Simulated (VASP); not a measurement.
Here is a VASP 6.6.1 calculation.

Contents of POSCAR:

```
Na4YZnP3O12
1.0
    4.6495452258      2.6844161877      7.5408778133
   -4.6495452258      2.6844161877      7.5408778133
    0.0000000000     -5.3688323754      7.5408778133
Na Y Zn P O
8 2 2 6 24
Direct
    0.8849448000      0.6213845400      0.2342082700
    0.6213845400      0.2342082700      0.8849448000
    0.2342082700      0.8849448000      0.6213845400
    0.3849448000      0.7342082700      0.1213845400
    0.7342082700      0.1213845400      0.3849448000
    0.1213845400      0.3849448000      0.7342082700
    0.4931666600      0.4931666600      0.4931666600
    0.9931666600      0.9931666600      0.9931666600
    0.6515351200      0.6515351200      0.6515351200
    0.1515351200      0.1515351200      0.1515351200
    0.3438284300      0.3438284300      0.3438284300
    0.8438284300      0.8438284300      0.8438284300
    0.5558671300      0.9541064900      0.2455987300
    0.9541064900      0.2455987300      0.5558671300
    0.2455987300      0.5558671300      0.9541064900
    0.0558671300      0.7455987300      0.4541064900
    0.7455987300      0.4541064900      0.0558671300
    0.4541064900      0.0558671300      0.7455987300
    0.5240692900      0.1172028300      0.2801427800
    0.1172028300      0.2801427800      0.5240692900
    0.2801427800      0.5240692900      0.1172028300
    0.0240692900      0.7801427800      0.6172028300
    0.7801427800      0.6172028300      0.0240692900
    0.6172028300      0.0240692900      0.7801427800
    0.4770101000      0.8934818100      0.7169129500
    0.8934818100      0.7169129500      0.4770101000
    0.7169129500      0.4770101000      0.8934818100
    0.9770101000      0.2169129500      0.3934818100
    0.2169129500      0.3934818100      0.9770101000
    0.3934818100      0.9770101000      0.2169129500
    0.4326235700      0.2257528300      0.5835330000
    0.2257528300      0.5835330000      0.4326235700
    0.5835330000      0.4326235700      0.2257528300
    0.9326235700      0.0835330000      0.7257528300
    0.0835330000      0.7257528300      0.9326235700
    0.7257528300      0.9326235700      0.0835330000
    0.5779248500      0.7806210300      0.4060847800
    0.7806210300      0.4060847800      0.5779248500
    0.4060847800      0.5779248500      0.7806210300
    0.0779248500      0.9060847800      0.2806210300
    0.9060847800      0.2806210300      0.0779248500
    0.2806210300      0.0779248500      0.9060847800
```

Contents of INCAR.step1:

```
SYSTEM = Na4YZnP3O12
PREC = Accurate
ENCUT = 520
ISMEAR = -1
SIGMA = 0.02
LREAL = Auto
LASPH = .True.
NELM = 100
NBANDS = 165
GGA = PE
ALGO = Normal
EDIFF = 1E-4
LWAVE = .True.
LCHARG = .False.
LUSENCCL = .False.
```

INCAR.step2

```
SYSTEM = Na4YZnP3O12
PREC = Accurate
ENCUT = 520
EDIFF = 1E-8
ISMEAR = -1
SIGMA = 0.02
LREAL = Auto
LASPH = .True.
NELM = 100
ALGO = Normal
ISIF = 2
LWAVE = .False.
LCHARG = .False.
METAGGA = R2SCAN
LMIXTAU = .True.
LEFG = .True.
NBANDS = 165
ISTART = 1
LUSENCCL = .False.
```

File KPOINTS:

```
Automatic mesh
0
Gamma
  3 3 3
  0 0 0
```

Potentials or basis: VASP PAW PBE potentials, release 64 (Na_pv, Y_sv, Zn, P, O).

Command:

```sh
$ cat potpaw_PBE.64/Na_pv/POTCAR potpaw_PBE.64/Y_sv/POTCAR potpaw_PBE.64/Zn/POTCAR potpaw_PBE.64/P/POTCAR potpaw_PBE.64/O/POTCAR > POTCAR
$ cp INCAR.step1 INCAR
$ mpirun -np 1 vasp_std > vasp.out
$ cp INCAR.step2 INCAR
$ mpirun -np 1 vasp_std > vasp.out
```

Q: What does it give for the pressure?

A: -5.1 GPa.

Q: Predict the largest force.

A: 0.572 eV/Å.

Electric field gradients, principal values (V/Å²):
```csv
atom,least,middle,greatest (by size)
1 Na,1.359,6.074,-7.433
2 Na,1.359,6.074,-7.433
3 Na,1.359,6.074,-7.433
4 Na,1.359,6.074,-7.433
5 Na,1.359,6.074,-7.433
6 Na,1.359,6.074,-7.433
7 Na,4.443,4.443,-8.887
8 Na,4.443,4.443,-8.887
9 Y,-24.323,-24.323,48.647
10 Y,-24.323,-24.323,48.647
11 Zn,-12.799,-12.799,25.597
12 Zn,-12.799,-12.799,25.597
13 P,-1.773,-8.114,9.888
14 P,-1.773,-8.114,9.888
15 P,-1.773,-8.114,9.888
16 P,-1.773,-8.114,9.888
17 P,-1.773,-8.114,9.888
18 P,-1.773,-8.114,9.888
19 O,-41.304,-59.798,101.102
20 O,-41.304,-59.798,101.102
21 O,-41.304,-59.798,101.102
22 O,-41.304,-59.798,101.102
23 O,-41.304,-59.798,101.102
24 O,-41.304,-59.798,101.102
25 O,-36.177,-45.110,81.287
26 O,-36.177,-45.110,81.287
27 O,-36.177,-45.110,81.287
28 O,-36.177,-45.110,81.287
29 O,-36.177,-45.110,81.287
30 O,-36.177,-45.110,81.287
31 O,-38.638,-53.631,92.268
32 O,-38.638,-53.631,92.268
33 O,-38.638,-53.631,92.268
34 O,-38.638,-53.631,92.268
35 O,-38.638,-53.631,92.268
36 O,-38.638,-53.631,92.268
37 O,-37.527,-49.824,87.351
38 O,-37.527,-49.824,87.351
39 O,-37.527,-49.824,87.351
40 O,-37.527,-49.824,87.351
41 O,-37.527,-49.824,87.351
42 O,-37.527,-49.824,87.351
```

Caveat: the cell stands under tension; without QUAD_EFG the Cq values of the log hold for a quadrupole moment of 1 mb, not for the nuclei; the PAW data sets were made with another functional, which shifts forces and pressure a little.

Time and hardware: the VASP run behind this (42 atoms in its input) took 9.2 min (wall time) on one NVIDIA H100 GPU, with one MPI rank of AMD EPYC 7R13 (Zen 3). The host and GPU were shared, so the time is rough.
